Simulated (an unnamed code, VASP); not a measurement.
**One calculation of WS, two programs**

Contents of POSCAR:

```
WS
1.0
    0.0000000000      2.3861270888      2.3861270888
    2.3861270888      0.0000000000      2.3861270888
    2.3861270888      2.3861270888      0.0000000000
W S
1 1
Direct
    0.0000000000      0.0000000000      0.0000000000
    0.5000000000      0.5000000000      0.5000000000
```

Contents of INCAR.step1:

```
ALGO     = Normal         # electronic algorithm
EDIFF    = 1E-4           # SCF threshold, eV
ENCUT    = 600            # plane-wave cutoff, eV
GGA      = PE             # functional
ISMEAR   = 0              # smearing method
ISPIN    = 2              # spin polarisation
LASPH    = T              # aspherical terms in the spheres
LCHARG   = F              # write CHGCAR
LDAU     = T              # DFT+U
LDAUJ    = 0 0          
LDAUL    = 2 -1           # shell
LDAUTYPE = 2            
LDAUU    = 6.2 0          # U, eV
LMAXMIX  = 4              # l up to which the mixer works
LREAL    = F              # projectors in reciprocal space
LWAVE    = T              # write WAVECAR
MAGMOM   = 2.27 0.13      # initial moments
NELM     = 150            # most SCF steps
PREC     = Accurate       # precision mode
SIGMA    = 0.1            # smearing width, eV
```

INCAR.step2

```
ALGO     = Normal         # electronic algorithm
EDIFF    = 1E-7           # SCF threshold, eV
EDIFFG   = -0.05          # ionic threshold
ENCUT    = 600            # plane-wave cutoff, eV
IBRION   = 2              # ionic algorithm
ISIF     = 3              # what is computed and relaxed
ISMEAR   = 0              # smearing method
ISPIN    = 2              # spin polarisation
ISTART   = 1            
LASPH    = T              # aspherical terms in the spheres
LCHARG   = F              # write CHGCAR
LDAU     = T              # DFT+U
LDAUJ    = 0 0          
LDAUL    = 2 -1           # shell
LDAUPRINT= 1            
LDAUTYPE = 2            
LDAUU    = 6.2 0          # U, eV
LMAXMIX  = 4              # l up to which the mixer works
LMIXTAU  = T            
LORBIT   = 11             # projections on sites
LREAL    = F              # projectors in reciprocal space
LWAVE    = F              # write WAVECAR
MAGMOM   = 2.27 0.13      # initial moments
METAGGA  = R2SCAN         # meta-GGA
NELM     = 150            # most SCF steps
NSW      = 100            # ionic steps
PREC     = Accurate       # precision mode
SIGMA    = 0.1            # smearing width, eV
```

Contents of KPOINTS:

```
k-points
0
Gamma
  8 8 8
```

Input for the unnamed code:

```yaml
crystal:
  lattice:
    - [0.0, 2.3861270888, 2.3861270888]
    - [2.3861270888, 0.0, 2.3861270888]
    - [2.3861270888, 2.3861270888, 0.0]
  atoms:
    - { symbol: W, position: [0.0, 0.0, 0.0], spin: 2.27 }
    - { symbol: S, position: [0.5, 0.5, 0.5], spin: 0.13 }
basis:
  ecutwfc: 500
kpoints:
  mp_grid: { grid: [8, 8, 8] }
hamiltonian:
  xc: r2scan
  hubbard: { sites: [{ species: W, l: d, u_eff: 6.2 }] }
scf:
  occupations: { method: gaussian, width: 0.1 }
output:
  forces: true
  stress: true
  eigenvalues: true
  populations: true
magnetization:
  spin_polarized: true
relax:
  adjacent_minimum: "off"
  f_tol: 0.05
  max_steps: 80
  cell: { stress_tol: 0.5 }
```

Alike in both runs: task relaxation of cell and atoms; functional r2SCAN; k mesh 8 × 8 × 8; occupations gaussian, width 0.1 eV; collinear spin; Hubbard terms W d U = 6.2 eV.

```csv
,VASP,unnamed code
version,VASP 6.6.1,unnamed code
potentials or method,"VASP PAW PBE potentials, release 64 (W_sv, S), cutoff 600 eV","scalar-relativistic, plane waves, PAW"
valence electrons in the cell,20,20
```

VASP gave:

```
gap on the k mesh at the Fermi level, each at its own relaxed structure (eV) : none
net moment per atom (μB)                                                     : 0.00
size of the moment on the site where the two differ most (μB)                : 0.00
relaxed volume (Å³/atom)                                                     : 16.21
relaxed cell length with the largest relative difference (Å)                 : 3.579
```

Task: Estimate the unnamed code's values.

Result: gap on the k mesh at the Fermi level, each at its own relaxed structure (eV): none; net moment per atom (μB): 2.00; size of the moment on the site where the two differ most (μB): 3.02; relaxed volume (Å³/atom): 20.39; relaxed cell length with the largest relative difference (Å): 3.864.

The net moments are unlike, so the other rows may belong to different states. VASP's potentials were made for PBE, not for r2SCAN. Site moments also hang on the region over which each program counts them. The programs project onto different local orbitals, so the same U acts differently, and such runs can settle in different states. A gap of «none» marks a metal or a gap that the smearing closes. The unnamed code's warnings: filled band counts differ across k points, seeded moment not kept.

Neither program's run includes spin-orbit coupling. Noted on VASP's run: the volume moved by over 15 %.

Time and hardware:

- unnamed code: 77 s of wall time on 1 thread of an Intel Xeon at 2.5 GHz (Skylake/Cascade Lake), started by `dft run input.yaml --threads 1 --pin off --max-ram 2560MiB --backend cpu --events-out ev --progress --plain --runs-dir out`.

Each time is that of a single run on a shared host, so it is rough. The unnamed code's time covers its whole relaxation, of 6 steps. The unnamed code was a development build. These times show the scale of the cost.
